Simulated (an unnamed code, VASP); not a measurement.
## Two plane-wave programs on AlGaAs2

```
Al Ga As
1.0
    -2.80894    2.80894    0.00000
    -2.80873   -5.61767    2.80724
     2.80893    2.80893    5.61486
Al Ga As
2 2 4
Direct
  0.00001 0.00003 0.99950
  0.75029 0.50057 0.24989
  0.50003 0.00006 0.50096
  0.24971 0.49941 0.74950
  0.18776 0.37552 0.06208
  0.93798 0.87595 0.31320
  0.68720 0.37441 0.56263
  0.43702 0.87405 0.81224
```

Alike in both runs: task single point; functional LDA; k mesh 8 × 8 × 4; occupations gaussian, width 0.02 eV; no spin polarisation.

|  | VASP | unnamed code |
| --- | --- | --- |
| version | VASP 6.6.1 | unnamed code |
| potentials or method | VASP PAW LDA potentials, release 64 (Al, Ga_d, As) | scalar-relativistic, plane waves, PAW |
| plane-wave cutoff (eV) | 500 | 420 |
| valence electrons in the cell | 52 | 92 |

VASP gave:

- gap on the k mesh at the Fermi level (eV): 1.23
- least direct gap on the mesh (eV): 1.23
- pressure (GPa): 0.3

Q: Estimate the unnamed code's values.

A: gap on the k mesh at the Fermi level (eV): 1.19; least direct gap on the mesh (eV): 1.19; pressure (GPa): 0.0.

The unnamed code warns that its potentials were made for another functional, while VASP's fit it. LDA's correlation is that of Perdew and Zunger in VASP and of Perdew and Wang (1992) in the unnamed code. VASP's potentials hold 52 valence electrons a cell and the unnamed code's 92, so a difference there can come from the potentials and not from the codes.

Run times:

- unnamed code: 16 s of wall time on 4 threads of an Intel Xeon 6975P-C (Granite Rapids), started by `dft run input.yaml --threads 4 --pin off --max-ram 12288MiB --backend cpu --events-out ev --progress --plain --runs-dir out`.

Each time is that of a single run on a shared host, so it is rough. A run may also have computed things that aren't shown. The unnamed code was a development build.
